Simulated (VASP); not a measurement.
# Be2CdTe3 (P-4m2) in VASP: single point with PBE

Aim: the single point of Be2CdTe3 with PBE.

Program: VASP 6.6.1. These are calculated values, not measurements. Logs are shortened: lines on timing, memory, paths and dates and some standing lists are left out, and cuts for length are marked.

## Step 1: The cell of the first run

It takes space group P-4m2 (No. 115, tetragonal). The conventional cell has a = 4.656 Å, b = 4.656 Å, c = 7.022 Å, α = 90.00°, β = 90.00°, γ = 90.00°. Within 3.1 Å of Be (site symmetry 2mm) lie 3 Te at 2.34 to 2.60 Å and 2 Cd at 2.60 Å. Within 3.4 Å of Cd (site symmetry -4m2) lie 4 Be at 2.60 Å and 4 Te at 3.29 Å. Te (site symmetry -4m2) has 4 Be at 2.60 Å and 4 Cd at 3.29 Å within 3.4 Å. Te (site symmetry 2mm) has 1 Be at 2.34 Å within 3.1 Å.

The cell was generated, and may not be a known phase.

## Step 2: Single point, PBE

Input file INCAR:

```
SYSTEM = Be2CdTe3
PREC = Accurate ; ENCUT = 600
EDIFF = 1E-6 ; ISMEAR = 0
SIGMA = 0.2 ; LREAL = .FALSE.
LASPH = .TRUE. ; NELM = 120
ALGO = Normal ; ISIF = 2
LWAVE = .FALSE. ; LCHARG = .FALSE.
GGA = PE ; NBANDS = 26
GGA_COMPAT = .FALSE.
```

Input file KPOINTS:

```
regular mesh
0
G
  4 4 3
  0 0 0
```

Input file POSCAR:

```
Be2CdTe3
1.0
    4.6559094843      0.0000000000      0.0000000000
    0.0000000000      4.6559094843      0.0000000000
    0.0000000000      0.0000000000      7.0218586190
Be Cd Te
2 1 3
Direct
    0.5000000000      0.0000000000      0.1655812637
    0.0000000000      0.5000000000      0.8344187363
    0.5000000000      0.5000000000      0.0000000000
    0.0000000000      0.0000000000      0.0000000000
    0.5000000000      0.0000000000      0.4983576914
    0.0000000000      0.5000000000      0.5016423086
```

Potentials or basis: VASP PAW PBE potentials, release 64 (Be, Cd, Te).

Command:

```
cat potpaw_PBE.64/Be/POTCAR potpaw_PBE.64/Cd/POTCAR potpaw_PBE.64/Te/POTCAR > POTCAR
mpirun -np 1 vasp_std > vasp.out
```

OUTCAR:

```text
SYSTEM = Be2CdTe3
   PREC = Accurate
   ENCUT = 600
   EDIFF = 1E-6
   ISMEAR = 0
   LREAL = .FALSE.
   LASPH = .TRUE.
   NELM = 120
   ISIF = 2
   GGA = PE

 ion  position               nearest neighbor table
   1  0.500  0.000  0.166-   5 2.34   4 2.60   3 2.60   3 2.60   4 2.60
   2  0.000  0.500  0.834-   6 2.34   4 2.60   3 2.60   4 2.60   3 2.60
   3  0.500  0.500  0.000-   1 2.60   2 2.60   1 2.60   2 2.60   4 3.29   4 3.29   4 3.29   4 3.29

   4  0.000  0.000  0.000-   1 2.60   2 2.60   2 2.60   1 2.60   3 3.29   3 3.29   3 3.29   3 3.29

   5  0.500  0.000  0.498-   1 2.34   6 3.29   6 3.29   6 3.29   6 3.29
   6  0.000  0.500  0.502-   2 2.34   5 3.29   5 3.29   5 3.29   5 3.29

  LATTYP: Found a simple tetragonal cell.
 ALAT       =     4.6559094843
 C/A-ratio  =     1.5081604663

  Lattice vectors:

 A1 = (   4.6559094843,   0.0000000000,   0.0000000000)
 A2 = (   0.0000000000,   4.6559094843,   0.0000000000)
 A3 = (   0.0000000000,   0.0000000000,   7.0218586190)

Analysis of symmetry for initial positions (statically):
=====================================================================
 Subroutine PRICEL returns:
 Original cell was already a primitive cell.

 Routine SETGRP: Setting up the symmetry group for a
 simple tetragonal supercell.

 Subroutine GETGRP returns: Found  8 space group operations
 (whereof  8 operations were pure point group operations)
 out of a pool of 16 trial point group operations.

The static configuration has the point symmetry D_2d.

Analysis of symmetry for dynamics (positions and initial velocities):
=====================================================================
 Subroutine PRICEL returns:
 Original cell was already a primitive cell.

 Routine SETGRP: Setting up the symmetry group for a
 simple tetragonal supercell.

 Subroutine GETGRP returns: Found  8 space group operations
 (whereof  8 operations were pure point group operations)
 out of a pool of 16 trial point group operations.

The dynamic configuration has the point symmetry D_2d.

 Subroutine INISYM returns: Found  8 space group operations
 (whereof  8 operations are pure point group operations),
 and found     1 'primitive' translations

----------------------------------------------------------------------------------------

                                     Primitive cell

  volume of cell :     152.2163

  direct lattice vectors                    reciprocal lattice vectors
     4.655909484  0.000000000  0.000000000     0.214780808  0.000000000  0.000000000
     0.000000000  4.655909484  0.000000000     0.000000000  0.214780808  0.000000000
     0.000000000  0.000000000  7.021858619     0.000000000  0.000000000  0.142412437

  length of vectors
     4.655909484  4.655909484  7.021858619     0.214780808  0.214780808  0.142412437

  position of ions in fractional coordinates (direct lattice)
     0.500000000  0.000000000  0.165581264
     0.000000000  0.500000000  0.834418736
     0.500000000  0.500000000  0.000000000
     0.000000000  0.000000000  0.000000000
     0.500000000  0.000000000  0.498357691
     0.000000000  0.500000000  0.501642309

  ion indices of the primitive-cell ions
   primitive index   ion index
                 1           1
                 2           2
                 3           3
                 4           4
                 5           5
                 6           6

----------------------------------------------------------------------------------------

 KPOINTS: regular mesh

Automatic generation of k-mesh.
 Grid dimensions read from file:
 generate k-points for:    4    4    3

 Generating k-lattice:

  Cartesian coordinates                     Fractional coordinates (reciprocal lattice)
     0.053695202  0.000000000  0.000000000     0.250000000  0.000000000  0.000000000
     0.000000000  0.053695202  0.000000000     0.000000000  0.250000000  0.000000000
     0.000000000  0.000000000  0.047470812     0.000000000  0.000000000  0.333333333

  Length of vectors
     0.053695202  0.053695202  0.047470812

  Shift w.r.t. Gamma in fractional coordinates (k-lattice)
     0.000000000  0.000000000  0.000000000

 Subroutine IBZKPT returns following result:
 ===========================================

 Found     12 irreducible k-points:

 Following reciprocal coordinates:
            Coordinates               Weight
  0.000000  0.000000  0.000000      1.000000
  0.250000  0.000000  0.000000      4.000000
  0.500000  0.000000  0.000000      2.000000
  0.250000  0.250000  0.000000      4.000000
  0.500000  0.250000  0.000000      4.000000
  0.500000  0.500000  0.000000      1.000000
  0.000000  0.000000  0.333333      2.000000
  0.250000  0.000000  0.333333      8.000000
  0.500000  0.000000  0.333333      4.000000
  0.250000  0.250000  0.333333      8.000000
  0.500000  0.250000  0.333333      8.000000
  0.500000  0.500000  0.333333      2.000000
   k-points           NKPTS =     12   k-points in BZ     NKDIM =     12   number of bands    NBANDS=     26
   number of dos      NEDOS =    301   number of ions     NIONS =      6
   total plane-waves  NPLWV =  89600
   dimension x,y,z NGX =    40 NGY =   40 NGZ =   56
   dimension x,y,z NGXF=    80 NGYF=   80 NGZF=  112
   ions per type =               2   1   3
   NGX,Y,Z   is equivalent  to a cutoff of  14.28, 14.28, 13.26 a.u.
   NGXF,Y,Z  is equivalent  to a cutoff of  28.57, 28.57, 26.52 a.u.
 SYSTEM =  Be2CdTe3
   PREC   = accura    normal or accurate (medium, high low for compatibility)
   ISTART =      0    job   : 0-new  1-cont  2-samecut
   ICHARG =      2    charge: 1-file 2-atom 10-const
   ISPIN  =      1    spin polarized calculation?
   LNONCOLLINEAR =      F non collinear calculations
   LSORBIT =      F    spin-orbit coupling
   LASPH  =      T    aspherical Exc in radial PAW
   ENCUT  =  600.0 eV  44.10 Ry    6.64 a.u.   9.30  9.30 14.02*2*pi/ulx,y,z
   NELM   =    120;   NELMIN=  2; NELMDL= -5     # of ELM steps
   EDIFF  = 0.1E-05   stopping-criterion for ELM
   LREAL  =      F    real-space projection
   EDIFFG = 0.1E-04   stopping-criterion for IOM
   NSW    =      0    number of steps for IOM
   IBRION =     -1    ionic relax: 0-MD 1-quasi-New 2-CG
   NFREE  =      0    steps in history (QN), initial steepest desc. (CG)
   ISIF   =      2    stress and relaxation
   ISYM   =      2    0-nonsym 1-usesym 2-fastsym
   POTIM  = 0.5000    time-step for ionic-motion
   TEBEG  =    0.0;   TEEND  =   0.0 temperature during run
   PSTRESS=    0.0 pullay stress
   NELECT =      34.0000    total number of electrons
   NUPDOWN=      -1.0000    fix difference up-down
   EMIN   =  10.00;   EMAX   =-10.00  energy-range for DOS
   EFERMI =   0.00;   METHOD = LEGACY
   ISMEAR =     0;   SIGMA  =   0.20  broadening in eV -4-tet -1-fermi 0-gaus
   EFERMI_NEDOS =   21; number of points for ismear=-14 and -15
   IALGO  =     38    algorithm
   IMIX   =      4    mixing-type and parameters
     AMIX     =   0.40;   BMIX     =  1.00
     AMIX_MAG =   1.60;   BMIX_MAG =  1.00
  volume/ion in A,a.u.               =      25.37       171.20
  Fermi-wavevector in a.u.,A,eV,Ry     =   0.993301  1.877066 13.424139  0.986646
  Thomas-Fermi vector in A             =   2.125173
   LORBIT       =      0    0 simple, 1 ext, 2 COOP (PROOUT), +10 PAW based schemes
   GGA     = PE    functional components
   LHFCALC =     F    Hartree Fock is set to
   AEXX    =    0.0000 exact exchange contribution
   IVDW    =     0    specifies the selected vdW correction
   LEPSILON=     F    determine dielectric tensor
   LRPA    =     F    only Hartree local field effects (RPA)
 non-spin polarized calculation
 Gauss-broadening in eV      SIGMA  =   0.20
  energy-cutoff  :      600.00
  volume of cell :      152.22
 maximum number of plane-waves:      5100
 NGX is ok and might be reduce to    40

 number of electron      34.0000005 magnetization

 Free energy of the ion-electron system (eV)
  ---------------------------------------------------
  ext. energy  EPLUGINS =         0.00000000
  ---------------------------------------------------
  free energy    TOTEN  =       -16.59722142 eV

  energy without entropy =      -16.53780883  energy(sigma->0) =      -16.56751513

 E-fermi :   5.0789     XC(G=0):  -9.2175

 val. band max:        4.9955118366   @ k =   0.2500   0.0000   0.3333
 cond. band min:       5.0796925425   @ k =   0.2500   0.0000   0.3333
 fundamental gap:      0.0841807059
 Fermi energy:         5.0789335123

 k-point     1 :       0.0000    0.0000    0.0000
  band No.  band energies     occupation
      1      -7.7787      2.00000
      2      -6.9703      2.00000
      3      -4.6155      2.00000
      4      -4.1948      2.00000
      5      -4.0328      2.00000
      6      -4.0328      2.00000
[... 18 lines left out ...]
     25       9.3308      0.00000
     26       9.3308      0.00000

 k-point     2 :       0.2500    0.0000    0.0000
  band No.  band energies     occupation
      1      -7.4999      2.00000
      2      -6.7734      2.00000
      3      -5.1751      2.00000
      4      -4.1993      2.00000
      5      -4.0765      2.00000
      6      -4.0493      2.00000
[... 18 lines left out ...]
     25       9.8070      0.00000
     26      10.2571      0.00000

 k-point     3 :       0.5000    0.0000    0.0000
  band No.  band energies     occupation
      1      -7.0796      2.00000
      2      -6.3039      2.00000
      3      -6.1093      2.00000
      4      -4.2287      2.00000
      5      -4.1310      2.00000
      6      -4.0682      2.00000
[... 224 lines left out ...]
 k-point    11 :       0.5000    0.2500    0.3333
  band No.  band energies     occupation
      1      -6.9478      2.00000
      2      -6.1672      2.00000
      3      -6.1431      2.00000
      4      -4.1471      2.00000
      5      -4.0489      2.00000
      6      -4.0340      2.00000
[... 18 lines left out ...]
     25      10.7469      0.00000
     26      10.8282      0.00000

 k-point    12 :       0.5000    0.5000    0.3333
  band No.  band energies     occupation
      1      -6.8945      2.00000
      2      -6.0341      2.00000
      3      -6.0341      2.00000
      4      -4.0758      2.00000
      5      -4.0352      2.00000
      6      -4.0352      2.00000
[... 18 lines left out ...]
     25      10.1510      0.00000
     26      10.4951      0.00000

------------------------ aborting loop because EDIFF is reached ----------------------------------------

  FORCE on cell =-STRESS in cart. coord.  units (eV):
  Direction    XX          YY          ZZ          XY          YZ          ZX
  --------------------------------------------------------------------------------------
  -------------------------------------------------------------------------------------
  Total        0.2254009      0.2254009      0.3206092      0.0000000      0.0000000      0.0000000
  in kB        2.3724937      2.3724937      3.3746244      0.0000000      0.0000000      0.0000000
  external PRESSURE =       2.7065373 kB  Pullay stress =       0.0000000 kB

 VOLUME and BASIS-vectors are now :
 -----------------------------------------------------------------------------
  energy-cutoff  :      600.00
  volume of cell :      152.22
      direct lattice vectors                 reciprocal lattice vectors
     4.655909484  0.000000000  0.000000000     0.214780808  0.000000000  0.000000000
     0.000000000  4.655909484  0.000000000     0.000000000  0.214780808  0.000000000
     0.000000000  0.000000000  7.021858619     0.000000000  0.000000000  0.142412437

 POSITION                                       TOTAL-FORCE (eV/Angst)
 -----------------------------------------------------------------------------------
      2.32795      0.00000      1.16269        -0.000000     -0.000000      0.019476
      0.00000      2.32795      5.85917         0.000000      0.000000     -0.019476
      2.32795      2.32795      0.00000         0.000000     -0.000000      0.000000
      0.00000      0.00000      0.00000         0.000000     -0.000000      0.000000
      2.32795      0.00000      3.49940         0.000000     -0.000000      0.003318
      0.00000      2.32795      3.52246         0.000000     -0.000000     -0.003318
 -----------------------------------------------------------------------------------
    total drift:                               -0.000000     -0.000000     -0.000000

  FREE ENERGIE OF THE ION-ELECTRON SYSTEM (eV)
  ---------------------------------------------------
  free  energy   TOTEN  =       -16.5972214243 eV

  energy  without entropy=      -16.5378088347  energy(sigma->0) =      -16.56751513
```

It took 70 s on 1 thread of Intel Xeon (Emerald Rapids), shared host; peak memory 0.31 GiB.

Results:

| Property | Result |
| --- | --- |
| Free energy | -16.5972 eV |
| Pressure | 0.3 GPa |
| Largest force | 0.019 eV/Å |
| Band gap on the k mesh | zero (bands 17 and 18 overlap by 1.43 eV) |

Forces on the atoms (eV/Å):
```
Be   0.000  0.000  0.019
Be   0.000  0.000 -0.019
Cd   0.000  0.000  0.000
Te   0.000  0.000  0.000
Te   0.000  0.000  0.003
Te   0.000  0.000 -0.003
```

Caveat: spin-orbit coupling is left out, which moves the levels of the heavy elements.

The gap in the log of VASP goes by the Fermi energy; the results here count the filled bands.